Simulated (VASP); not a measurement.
ZnSe: single point with r2SCAN

Crystal: ZnSe.

```xyz
2
Lattice="4.0148 0.0000 0.0000 -2.0074 3.4769 0.0000 0.0000 2.3179 3.2617" Properties=species:S:1:pos:R:3 pbc="T T T"
Zn    0.0000    0.0000    0.0000
Se    0.0000    2.3179    0.8154
```

```yaml
Program: VASP 6.6.1
Task: single point
Functional: r2SCAN
Potentials_or_basis: VASP PAW PBE potentials, release 64 (Zn, Se)
Cutoff: 550 eV
k_mesh: 9 × 9 × 8
Occupations: gaussian, width 0.02 eV
Spin: no spin polarisation
Dipole_correction: no
Further_INCAR_settings: ALGO = Normal; EDIFF = 1e-06; NBANDS = 16; ISYM = 0
```

```
Pressure               : 0.0 GPa
Largest force          : 0.032 eV/Å
Band gap on the k mesh : 1.85 eV
```

Forces on the atoms (eV/Å):
```
Zn   0.000  0.000  0.032
Se   0.000  0.000 -0.032
```

Stress tensor (GPa, compression positive):
```
-0.22  0.00  0.00
 0.00 -0.22  0.00
 0.00  0.00  0.38
```

Levels at points of the mesh, in eV from the valence-band top:
| k point | band 7 | band 8 | band 9 | band 10 | band 11 | band 12 |
| --- | --- | --- | --- | --- | --- | --- |
| (0.00, 0.00, 0.00) | -0.02 | -0.02 | 0.00 | 1.85 | 6.28 | 6.28 |
| (0.00, 0.00, 0.50) | -5.31 | -0.91 | -0.91 | 3.01 | 6.83 | 6.83 |

It took 25 min on 1 thread of Oxide Virtual Turin-like Processor (shared host), peak memory 0.36 GiB.

Caveat: the PAW data sets were made with another functional, which shifts forces and pressure a little.
